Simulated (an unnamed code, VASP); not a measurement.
# One calculation of NbAsO5, two programs

The input INCAR:

```
PREC     = Accurate       # precision mode
ENCUT    = 700            # plane-wave cutoff, eV
EDIFF    = 1E-6           # SCF threshold, eV
ISMEAR   = 1              # smearing method
SIGMA    = 0.0544         # smearing width, eV
LREAL    = False          # projectors in reciprocal space
LASPH    = True           # aspherical terms in the spheres
NELM     = 120            # most SCF steps
ALGO     = Normal         # electronic algorithm
ISIF     = 2              # what is computed and relaxed
LWAVE    = False          # write WAVECAR
LCHARG   = False          # write CHGCAR
GGA      = PE             # functional
NBANDS   = 71             # bands
GGA_COMPAT= False
```

KPOINTS

```
regular mesh
0
Gamma
  4 4 6
```

The input POSCAR:

```
NbAsO5
1.0
    6.5118750000      0.0000000000      0.0000000000
    0.0000000000      6.5118750000      0.0000000000
    0.0000000000      0.0000000000      4.1801760000
Nb O As
2 10 2
Direct
    0.2500000000      0.2500000000      0.7818000000
    0.7500000000      0.7500000000      0.2182000000
    0.2500000000      0.2500000000      0.2058000000
    0.7500000000      0.7500000000      0.7942000000
    0.7694000000      0.4443000000      0.2866000000
    0.0557000000      0.7694000000      0.2866000000
    0.7306000000      0.0557000000      0.2866000000
    0.4443000000      0.7306000000      0.2866000000
    0.2306000000      0.5557000000      0.7134000000
    0.9443000000      0.2306000000      0.7134000000
    0.2694000000      0.9443000000      0.7134000000
    0.5557000000      0.2694000000      0.7134000000
    0.2500000000      0.7500000000      0.5000000000
    0.7500000000      0.2500000000      0.5000000000
```

Input for the unnamed code:

```yaml
crystal:
  lattice:
    - [6.511875, 0.0, 0.0]
    - [0.0, 6.511875, 0.0]
    - [0.0, 0.0, 4.180176]
  atoms:
    - { symbol: Nb, position: [0.25, 0.25, 0.7818] }
    - { symbol: Nb, position: [0.75, 0.75, 0.2182] }
    - { symbol: O, position: [0.25, 0.25, 0.2058] }
    - { symbol: O, position: [0.75, 0.75, 0.7942] }
    - { symbol: As, position: [0.25, 0.75, 0.5] }
    - { symbol: As, position: [0.75, 0.25, 0.5] }
    - { symbol: O, position: [0.7694, 0.4443, 0.2866] }
    - { symbol: O, position: [0.0557, 0.7694, 0.2866] }
    - { symbol: O, position: [0.7306, 0.0557, 0.2866] }
    - { symbol: O, position: [0.4443, 0.7306, 0.2866] }
    - { symbol: O, position: [0.2306, 0.5557, 0.7134] }
    - { symbol: O, position: [0.9443, 0.2306, 0.7134] }
    - { symbol: O, position: [0.2694, 0.9443, 0.7134] }
    - { symbol: O, position: [0.5557, 0.2694, 0.7134] }
  symmetry: { tolerance: 0.0003 }
kpoints:
  mp_grid: { grid: [4, 4, 6], shift: [0, 0, 0] }
  band_path:
    path:
      - [0.0, 0.0, 0.0]
      - [0.0, 0.5, 0.0]
      - [0.5, 0.5, 0.0]
      - [0.0, 0.0, 0.0]
      - [0.0, 0.0, 0.5]
      - [0.0, 0.5, 0.5]
      - [0.5, 0.5, 0.5]
      - [0.0, 0.0, 0.5]
      - [0.0, 0.5, 0.0]
      - [0.0, 0.5, 0.5]
      - [0.5, 0.5, 0.0]
    npoints: 6
magnetization:
  spin_polarized: false
scf:
  occupations: { method: methfessel_paxton, width: 0.0544 }
  lower_state_search: "off"
  max_iter: 200
hamiltonian:
  pseudopotentials: { kind: paw }
  xc: pbe
basis:
  ecutwfc: 420
  fft_grid_basis: typed
output:
  forces: true
  stress: true
  eigenvalues: true
  bader: true
  populations: true
  elf: true
  write_potential: true
  volumetric_format: npy
  dos:
    e_range: [-12, 8]
    de: 0.05
    projected: { site_lists: { As: [As], Nb: [Nb], O: [O] } }
checkpoint:
  read: saved_state
```

Alike in both runs: task single point; functional PBE; k mesh 4 × 4 × 6; occupations methfessel-paxton of order 1, width 0.0544 eV; no spin polarisation.

```csv
,VASP,unnamed code
version,VASP 6.6.1,unnamed code
potentials or method,"VASP PAW PBE potentials, release 64 (Nb_sv, O, As_d)",PAW plane waves
plane-wave cutoff (eV),700,420
valence electrons in the cell,116,116
```

The unnamed code gave:

* gap on the k mesh at the Fermi level (eV): 3.52
* pressure (GPa): 27.3
* rms of the force components (eV/Å): 3.505

Task: Which values does VASP return?

Result: gap on the k mesh at the Fermi level (eV): 3.51; pressure (GPa): 24.3; rms of the force components (eV/Å): 3.230.
